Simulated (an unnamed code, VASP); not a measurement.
**B5As4 in VASP and in the unnamed code**

```
B As
1.0
     3.37140    0.00000    0.00000
     0.00000    3.37140    0.00000
     0.00000    0.00000   24.53575
B As
5 4
Direct
  0.50000 0.50000 0.30568
  0.00000 0.00000 0.40284
  0.50000 0.50000 0.50000
  0.00000 0.00000 0.59716
  0.50000 0.50000 0.69432
  0.50000 0.00000 0.35426
  0.00000 0.50000 0.45142
  0.50000 0.00000 0.54858
  0.00000 0.50000 0.64574
```

Alike in both runs: task single point; functional PBEsol; k mesh 8 × 8 × 1; occupations gaussian, width 0.05 eV; collinear spin.

|  | VASP | unnamed code |
| --- | --- | --- |
| version | VASP 6.6.1 | unnamed code |
| potentials or method | VASP PAW PBE potentials, release 64 (B, As) | scalar-relativistic, plane waves, PAW |
| plane-wave cutoff (eV) | 520 | 420 |
| valence electrons in the cell | 35 | 75 |

```csv
,VASP,unnamed code,unnamed code less VASP
gap on the k mesh at the Fermi level (eV),none,none,-
rms of the force components (eV/Å),0.534,0.541,+0.0072
net moment per atom (μB),0.28,0.28,0.000
size of the moment on the site where the two differ most (μB),0.05,0.03,-0.020
```

VASP's potentials were made for PBE, not for PBEsol. Site moments also hang on the region over which each program counts them. A gap of «none» marks a metal or a gap that the smearing closes. With one functional, cell and mesh, what is left measures potentials, basis and numerics. VASP's potentials hold 35 valence electrons a cell and the unnamed code's 75, so a difference there can come from the potentials and not from the codes. The unnamed code's warnings: xc potential rough in thin density.

Cost of the runs:

- unnamed code: 229 s of wall time on 1 thread of an Intel Xeon at 2.5 GHz (Skylake/Cascade Lake), started by `dft run input.yaml --threads 1 --pin off --max-ram 2560MiB --backend cpu --events-out ev --progress --plain --runs-dir out`.

Each run was timed once on a host shared with other jobs, which can slow it. A run may also have computed things that aren't shown. The unnamed code was a development build.
